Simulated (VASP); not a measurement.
# Fe (Pm-3m) in VASP: a series of runs

The runs below take Fe through electric field gradients, with PBE.

Program: VASP 6.6.1. These are calculated values, not measurements. Logs are shortened: lines on timing, memory, paths and dates and some standing lists are left out, and cuts for length are marked.

### 1 The cell of the first run

The structure is cubic, space group Pm-3m (No. 221). The conventional cell has a = 2.368 Å, b = 2.368 Å, c = 2.368 Å, α = 90.00°, β = 90.00°, γ = 90.00°. Within 3.1 Å of Fe (site symmetry m-3m) lie 6 Fe at 2.37 Å.

This isn't the form of Fe at room conditions, which is bcc.

### 2 Electric field gradients, PBE, collinear spin, ferromagnetic start

The input, INCAR:

```
ALGO     = Normal         # electronic algorithm
EDIFF    = 1E-8           # SCF threshold, eV
ENCUT    = 520            # plane-wave cutoff, eV
GGA      = PE             # functional
ISIF     = 2              # what is computed and relaxed
ISMEAR   = -1             # smearing method
ISPIN    = 2              # spin polarisation
LASPH    = T              # aspherical terms in the spheres
LCHARG   = F              # write CHGCAR
LEFG     = T            
LMAXMIX  = 4              # l up to which the mixer works
LORBIT   = 11             # projections on sites
LREAL    = F              # projectors in reciprocal space
LWAVE    = F              # write WAVECAR
MAGMOM   = 3              # initial moments
NBANDS   = 14             # bands
NELM     = 150            # most SCF steps
PREC     = Accurate       # precision mode
SIGMA    = 0.03           # smearing width, eV
```

The input, KPOINTS:

```
k-points
0
Gamma
  5 5 5
```

The input, POSCAR:

```
Fe
1.0
    2.3678415350      0.0000000000      0.0000000000
    0.0000000000      2.3678415350      0.0000000000
    0.0000000000      0.0000000000      2.3678415350
Fe
1
Direct
    0.0000000000      0.0000000000      0.0000000000
```

Potentials or basis: VASP PAW PBE potentials, release 64 (Fe).

Command:

```sh
cat potpaw_PBE.64/Fe/POTCAR > POTCAR
mpirun -np 1 vasp_std > vasp.out
```

OUTCAR:

```text
EDIFF = 1E-8
   ENCUT = 520
   GGA = PE
   ISIF = 2
   ISMEAR = -1
   ISPIN = 2
   LASPH = T
   LORBIT = 11
   LREAL = F
   NELM = 150
   PREC = Accurate

 ion  position               nearest neighbor table
   1  0.000  0.000  0.000-

  LATTYP: Found a simple cubic cell.
 ALAT       =     2.3678415350

  Lattice vectors:

 A1 = (   2.3678415350,   0.0000000000,   0.0000000000)
 A2 = (   0.0000000000,   2.3678415350,   0.0000000000)
 A3 = (   0.0000000000,   0.0000000000,   2.3678415350)

Analysis of symmetry for initial positions (statically):
=====================================================================
 Subroutine PRICEL returns:
 Original cell was already a primitive cell.

 Routine SETGRP: Setting up the symmetry group for a
 simple cubic supercell.

 Subroutine GETGRP returns: Found 48 space group operations
 (whereof 48 operations were pure point group operations)
 out of a pool of 48 trial point group operations.

The static configuration has the point symmetry O_h .

Analysis of symmetry for dynamics (positions and initial velocities):
=====================================================================
 Subroutine PRICEL returns:
 Original cell was already a primitive cell.

 Routine SETGRP: Setting up the symmetry group for a
 simple cubic supercell.

 Subroutine GETGRP returns: Found 48 space group operations
 (whereof 48 operations were pure point group operations)
 out of a pool of 48 trial point group operations.

The dynamic configuration has the point symmetry O_h .

Analysis of structural, dynamic, and magnetic symmetry:
=====================================================================
 Subroutine PRICEL returns:
 Original cell was already a primitive cell.

 Routine SETGRP: Setting up the symmetry group for a
 simple cubic supercell.

 Subroutine GETGRP returns: Found 48 space group operations
 (whereof 48 operations were pure point group operations)
 out of a pool of 48 trial point group operations.

The overall configuration has the point symmetry O_h .

 Subroutine INISYM returns: Found 48 space group operations
 (whereof 48 operations are pure point group operations),
 and found     1 'primitive' translations

----------------------------------------------------------------------------------------

                                     Primitive cell

  volume of cell :      13.2757

  direct lattice vectors                    reciprocal lattice vectors
     2.367841535  0.000000000  0.000000000     0.422325559  0.000000000  0.000000000
     0.000000000  2.367841535  0.000000000     0.000000000  0.422325559  0.000000000
     0.000000000  0.000000000  2.367841535     0.000000000  0.000000000  0.422325559

  length of vectors
     2.367841535  2.367841535  2.367841535     0.422325559  0.422325559  0.422325559

  position of ions in fractional coordinates (direct lattice)
     0.000000000  0.000000000  0.000000000

  ion indices of the primitive-cell ions
   primitive index   ion index
                 1           1

----------------------------------------------------------------------------------------

 KPOINTS: k-points

Automatic generation of k-mesh.
 Grid dimensions read from file:
 generate k-points for:    5    5    5

 Generating k-lattice:

  Cartesian coordinates                     Fractional coordinates (reciprocal lattice)
     0.084465112  0.000000000  0.000000000     0.200000000  0.000000000  0.000000000
     0.000000000  0.084465112  0.000000000     0.000000000  0.200000000  0.000000000
     0.000000000  0.000000000  0.084465112     0.000000000  0.000000000  0.200000000

  Length of vectors
     0.084465112  0.084465112  0.084465112

  Shift w.r.t. Gamma in fractional coordinates (k-lattice)
     0.000000000  0.000000000  0.000000000

 Subroutine IBZKPT returns following result:
 ===========================================

 Found     10 irreducible k-points:

 Following reciprocal coordinates:
            Coordinates               Weight
  0.000000  0.000000  0.000000      1.000000
  0.200000  0.000000  0.000000      6.000000
  0.400000  0.000000  0.000000      6.000000
  0.200000  0.200000  0.000000     12.000000
  0.400000  0.200000  0.000000     24.000000
  0.400000  0.400000  0.000000     12.000000
  0.200000  0.200000  0.200000      8.000000
  0.400000  0.200000  0.200000     24.000000
  0.400000  0.400000  0.200000     24.000000
  0.400000  0.400000  0.400000      8.000000
   k-points           NKPTS =     10   k-points in BZ     NKDIM =     10   number of bands    NBANDS=     14
   number of dos      NEDOS =    301   number of ions     NIONS =      1
   total plane-waves  NPLWV =   5832
   dimension x,y,z NGX =    18 NGY =   18 NGZ =   18
   dimension x,y,z NGXF=    36 NGYF=   36 NGZF=   36
   ions per type =               1
   NGX,Y,Z   is equivalent  to a cutoff of  12.64, 12.64, 12.64 a.u.
   NGXF,Y,Z  is equivalent  to a cutoff of  25.28, 25.28, 25.28 a.u.
 SYSTEM =  unknown system
   PREC   = accura    normal or accurate (medium, high low for compatibility)
   ISTART =      0    job   : 0-new  1-cont  2-samecut
   ICHARG =      2    charge: 1-file 2-atom 10-const
   ISPIN  =      2    spin polarized calculation?
   LNONCOLLINEAR =      F non collinear calculations
   LSORBIT =      F    spin-orbit coupling
   LASPH  =      T    aspherical Exc in radial PAW
   ENCUT  =  520.0 eV  38.22 Ry    6.18 a.u.   4.40  4.40  4.40*2*pi/ulx,y,z
   NELM   =    150;   NELMIN=  2; NELMDL= -5     # of ELM steps
   EDIFF  = 0.1E-07   stopping-criterion for ELM
   LREAL  =      F    real-space projection
   EDIFFG = 0.1E-06   stopping-criterion for IOM
   NSW    =      0    number of steps for IOM
   IBRION =     -1    ionic relax: 0-MD 1-quasi-New 2-CG
   NFREE  =      0    steps in history (QN), initial steepest desc. (CG)
   ISIF   =      2    stress and relaxation
   ISYM   =      2    0-nonsym 1-usesym 2-fastsym
   POTIM  = 0.5000    time-step for ionic-motion
   TEBEG  =    0.0;   TEEND  =   0.0 temperature during run
   PSTRESS=    0.0 pullay stress
   NELECT =       8.0000    total number of electrons
   NUPDOWN=      -1.0000    fix difference up-down
   EMIN   =  10.00;   EMAX   =-10.00  energy-range for DOS
   EFERMI =   0.00;   METHOD = LEGACY
   ISMEAR =    -1;   SIGMA  =   0.03  broadening in eV -4-tet -1-fermi 0-gaus
   EFERMI_NEDOS =   21; number of points for ismear=-14 and -15
   IALGO  =     38    algorithm
   IMIX   =      4    mixing-type and parameters
     AMIX     =   0.40;   BMIX     =  1.00
     AMIX_MAG =   1.60;   BMIX_MAG =  1.00
  volume/ion in A,a.u.               =      13.28        89.59
  Fermi-wavevector in a.u.,A,eV,Ry     =   1.382777  2.613070 26.015327  1.912073
  Thomas-Fermi vector in A             =   2.507437
   LORBIT       =     11    0 simple, 1 ext, 2 COOP (PROOUT), +10 PAW based schemes
   GGA     = PE    functional components
   LHFCALC =     F    Hartree Fock is set to
   AEXX    =    0.0000 exact exchange contribution
   IVDW    =     0    specifies the selected vdW correction
   LEPSILON=     F    determine dielectric tensor
   LRPA    =     F    only Hartree local field effects (RPA)
 spin polarized calculation
  energy-cutoff  :      520.00
  volume of cell :       13.28
 maximum number of plane-waves:       370
 NGX is ok and might be reduce to    18
   NGX =  9   NGY =  9   NGZ =  9

 number of electron       8.0000005 magnetization       1.6956298

 Free energy of the ion-electron system (eV)
  ---------------------------------------------------
  ext. energy  EPLUGINS =         0.00000000
  ---------------------------------------------------
  free energy    TOTEN  =        -7.47485518 eV

  energy without entropy =       -7.46992485  energy(sigma->0) =       -7.47239001

 E-fermi :   4.5941     XC(G=0): -12.1620

 val. band max:        4.5054299521   @ k =   0.4000   0.4000   0.2000
 cond. band min:       4.6135958132   @ k =   0.4000   0.2000   0.2000
 fundamental gap:      0.1081658611
 Fermi energy:         4.5941100667

 spin component 1

 k-point     1 :       0.0000    0.0000    0.0000
  band No.  band energies     occupation
      1      -3.0313      1.00000
      2       1.0773      1.00000
      3       1.0774      1.00000
      4       4.3270      0.99986
      5       4.3270      0.99986
      6       4.3270      0.99986
      7      23.4666      0.00000
      8      23.4666      0.00000
      9      23.4666      0.00000
     10      27.4007      0.00000
     11      27.4007      0.00000
     12      31.7391      0.00000
     13      44.1783      0.00000
     14      44.1783      0.00000
[... 137 lines left out ...]
 k-point    10 :       0.4000    0.4000    0.4000
  band No.  band energies     occupation
      1       0.9285      1.00000
      2       1.2994      1.00000
      3       1.2994      1.00000
      4       5.2387      0.00000
      5       5.2388      0.00000
      6      11.9612      0.00000
      7      16.4868      0.00000
      8      16.4868      0.00000
      9      17.9252      0.00000
     10      23.0202      0.00000
     11      23.0202      0.00000
     12      25.3395      0.00000
     13      32.5613      0.00000
     14      53.8390      0.00000
 Fermi energy:         4.5941100667

 spin component 2

 k-point     1 :       0.0000    0.0000    0.0000
  band No.  band energies     occupation
      1      -2.9714      1.00000
      2       1.8872      1.00000
      3       1.8875      1.00000
      4       6.7970      0.00000
      5       6.7970      0.00000
      6       6.7974      0.00000
      7      23.8497      0.00000
      8      23.8497      0.00000
      9      23.8497      0.00000
     10      27.4555      0.00000
     11      27.4555      0.00000
     12      31.4097      0.00000
     13      44.3319      0.00000
     14      44.3319      0.00000
[... 137 lines left out ...]
 k-point    10 :       0.4000    0.4000    0.4000
  band No.  band energies     occupation
      1       2.5772      1.00000
      2       3.1350      1.00000
      3       3.1352      1.00000
      4       6.3131      0.00000
      5       6.3134      0.00000
      6      12.5097      0.00000
      7      16.9294      0.00000
      8      16.9294      0.00000
      9      17.7832      0.00000
     10      23.5029      0.00000
     11      23.5029      0.00000
     12      25.6732      0.00000
     13      33.6861      0.00000
     14      54.0784      0.00000

------------------------ aborting loop because EDIFF is reached ----------------------------------------

  FORCE on cell =-STRESS in cart. coord.  units (eV):
  Direction    XX          YY          ZZ          XY          YZ          ZX
  --------------------------------------------------------------------------------------
  -------------------------------------------------------------------------------------
  Total       -0.8034962     -0.8034962     -0.8034962     -0.0000000     -0.0000000     -0.0000000
  in kB      -96.9698023    -96.9698023    -96.9698023     -0.0000000     -0.0000000     -0.0000000
  external PRESSURE =     -96.9698023 kB  Pullay stress =       0.0000000 kB

 VOLUME and BASIS-vectors are now :
 -----------------------------------------------------------------------------
  energy-cutoff  :      520.00
  volume of cell :       13.28
      direct lattice vectors                 reciprocal lattice vectors
     2.367841535  0.000000000  0.000000000     0.422325559  0.000000000  0.000000000
     0.000000000  2.367841535  0.000000000     0.000000000  0.422325559  0.000000000
     0.000000000  0.000000000  2.367841535     0.000000000  0.000000000  0.422325559

 POSITION                                       TOTAL-FORCE (eV/Angst)
 -----------------------------------------------------------------------------------
      0.00000      0.00000      0.00000         0.000000      0.000000      0.000000
 -----------------------------------------------------------------------------------
    total drift:                                0.000000      0.000000     -0.000000

  FREE ENERGIE OF THE ION-ELECTRON SYSTEM (eV)
  ---------------------------------------------------
  free  energy   TOTEN  =        -7.4748551750 eV

  energy  without entropy=       -7.4699248531  energy(sigma->0) =       -7.47239001

 Electric field gradients (V/A^2)
---------------------------------------------------------------------
 ion       V_xx      V_yy      V_zz      V_xy      V_xz      V_yz
---------------------------------------------------------------------
   1       0.000     0.000    -0.000     0.000     0.000    -0.000
---------------------------------------------------------------------

 Electric field gradients after diagonalization (V/A^2)
 (convention: |V_zz| > |V_xx| > |V_yy|)
----------------------------------------------------------------------
 ion       V_xx      V_yy      V_zz     asymmetry (V_yy - V_xx)/ V_zz
----------------------------------------------------------------------
   1       0.000     0.000    -0.000       0.331
----------------------------------------------------------------------

           NMR quadrupolar parameters

 Cq : quadrupolar parameter    Cq=e*Q*V_zz/h
 eta: asymmetry parameters     (V_yy - V_xx)/ V_zz
 Q  : nuclear electric quadrupole moment in mb (millibarn)
----------------------------------------------------------------------
 ion       Cq(MHz)       eta       Q (mb)
----------------------------------------------------------------------
   1      -0.000       0.331       1.000
----------------------------------------------------------------------

 total charge

# of ion       s       p       d       tot
------------------------------------------
    1        0.492   0.383   6.310   7.185

 magnetization (x)

# of ion       s       p       d       tot
------------------------------------------
    1       -0.006  -0.053   1.777   1.718
```

It took 5.3 s on 1 thread of AMD EPYC 7R13 (Zen 3), shared host; peak memory 0.09 GiB.

Results:

```
Free energy                                           : -7.4749 eV
Pressure                                              : -9.7 GPa
Net moment                                            : 1.70 μB per cell
Site moments                                          : Fe +1.72 μB
Largest electric field gradient by atom               : under 0.05 V/Å² on every atom
Valence electrons inside the program's atomic spheres : Fe 7.18
```

Levels at points of the mesh, in eV from the Fermi level:
Spin up:
```csv
k point,band 1,band 2,band 3,band 4,band 5,band 6,band 7,band 8,band 9,band 10
"(0.00, 0.00, 0.00)",-7.63,-3.52,-3.52,-0.27,-0.27,-0.27,18.87,18.87,18.87,22.81
```
Spin down:
| k point | band 1 | band 2 | band 3 | band 4 | band 5 | band 6 |
| --- | --- | --- | --- | --- | --- | --- |
| (0.00, 0.00, 0.00) | -7.57 | -2.71 | -2.71 | 2.20 | 2.20 | 2.20 |

Caveat: the k points lie up to 0.53 Å⁻¹ apart.

### 3 Electric field gradients, PBE, collinear spin, ferromagnetic start

The input, INCAR:

```
ALGO = Normal
EDIFF = 1E-8
ENCUT = 520
GGA = PE
ISIF = 2
ISMEAR = -1
ISPIN = 2
LASPH = True
LCHARG = False
LEFG = True
LMAXMIX = 4
LORBIT = 11
LREAL = False
LWAVE = False
MAGMOM = 3
NBANDS = 14
NELM = 150
PREC = Accurate
SIGMA = 0.03
```

The input, KPOINTS:

```
k-points
0
Gamma
  9 9 9
```

POSCAR is that of step 2.

Potentials or basis: VASP PAW PBE potentials, release 64 (Fe).

Command:

```sh
cat potpaw_PBE.64/Fe/POTCAR > POTCAR
mpirun -np 1 vasp_std > vasp.out
```

OUTCAR:

```text
EDIFF = 1E-8
   ENCUT = 520
   GGA = PE
   ISIF = 2
   ISMEAR = -1
   ISPIN = 2
   LASPH = True
   LORBIT = 11
   LREAL = False
   NELM = 150
   PREC = Accurate

 ion  position               nearest neighbor table
   1  0.000  0.000  0.000-

  LATTYP: Found a simple cubic cell.
 ALAT       =     2.3678415350

  Lattice vectors:

 A1 = (   2.3678415350,   0.0000000000,   0.0000000000)
 A2 = (   0.0000000000,   2.3678415350,   0.0000000000)
 A3 = (   0.0000000000,   0.0000000000,   2.3678415350)

Analysis of symmetry for initial positions (statically):
[... 1047 lines left out ...]
 Electric field gradients (V/A^2)
---------------------------------------------------------------------
 ion       V_xx      V_yy      V_zz      V_xy      V_xz      V_yz
---------------------------------------------------------------------
   1       0.000    -0.000    -0.000    -0.000     0.000    -0.000
---------------------------------------------------------------------

 Electric field gradients after diagonalization (V/A^2)
 (convention: |V_zz| > |V_xx| > |V_yy|)
----------------------------------------------------------------------
 ion       V_xx      V_yy      V_zz     asymmetry (V_yy - V_xx)/ V_zz
----------------------------------------------------------------------
   1       0.000    -0.000    -0.000       0.387
----------------------------------------------------------------------

           NMR quadrupolar parameters

 Cq : quadrupolar parameter    Cq=e*Q*V_zz/h
 eta: asymmetry parameters     (V_yy - V_xx)/ V_zz
 Q  : nuclear electric quadrupole moment in mb (millibarn)
----------------------------------------------------------------------
 ion       Cq(MHz)       eta       Q (mb)
----------------------------------------------------------------------
   1      -0.000       0.387       1.000
----------------------------------------------------------------------

 total charge

# of ion       s       p       d       tot
------------------------------------------
    1        0.497   0.411   6.269   7.177

 magnetization (x)

# of ion       s       p       d       tot
------------------------------------------
    1        0.001  -0.005   2.424   2.421
```

stdout:

```text
POSCAR found type information on POSCAR Fe
 POSCAR found :  1 types and       1 ions
 scaLAPACK will be used
 LDA part: xc-table for (Slater+PW92), standard interpolation
 POSCAR, INCAR and KPOINTS ok, starting setup
 FFT: planning ... GRIDC
 FFT: planning ... GRID_SOFT
 FFT: planning ... GRID
 WAVECAR not read
 entering main loop
ion   1
```

Run time: 12 s. Hardware: 1 thread of AMD EPYC 7R13 (Zen 3), shared host; peak memory 0.1 GiB.

What came out:

| Property | Result |
| --- | --- |
| Free energy | -7.5024 eV |
| Pressure | 0.2 GPa |
| Net moment | 2.43 μB per cell |
| Site moments | Fe +2.42 μB |
| Largest electric field gradient by atom | under 0.05 V/Å² on every atom |
| Valence electrons inside the program's atomic spheres | Fe 7.18 |

Levels at points of the mesh, in eV from the Fermi level:
Spin up:
| k point | band 1 | band 2 | band 3 | band 4 | band 5 | band 6 | band 7 | band 8 | band 9 | band 10 |
| --- | --- | --- | --- | --- | --- | --- | --- | --- | --- | --- |
| (0.00, 0.00, 0.00) | -7.71 | -3.83 | -3.83 | -0.49 | -0.49 | -0.49 | 18.79 | 18.79 | 18.79 | 22.64 |
Spin down:
| k point | band 1 | band 2 | band 3 | band 4 | band 5 | band 6 | band 7 |
| --- | --- | --- | --- | --- | --- | --- | --- |
| (0.00, 0.00, 0.00) | -7.41 | -2.28 | -2.28 | 2.57 | 2.57 | 2.58 | 19.42 |
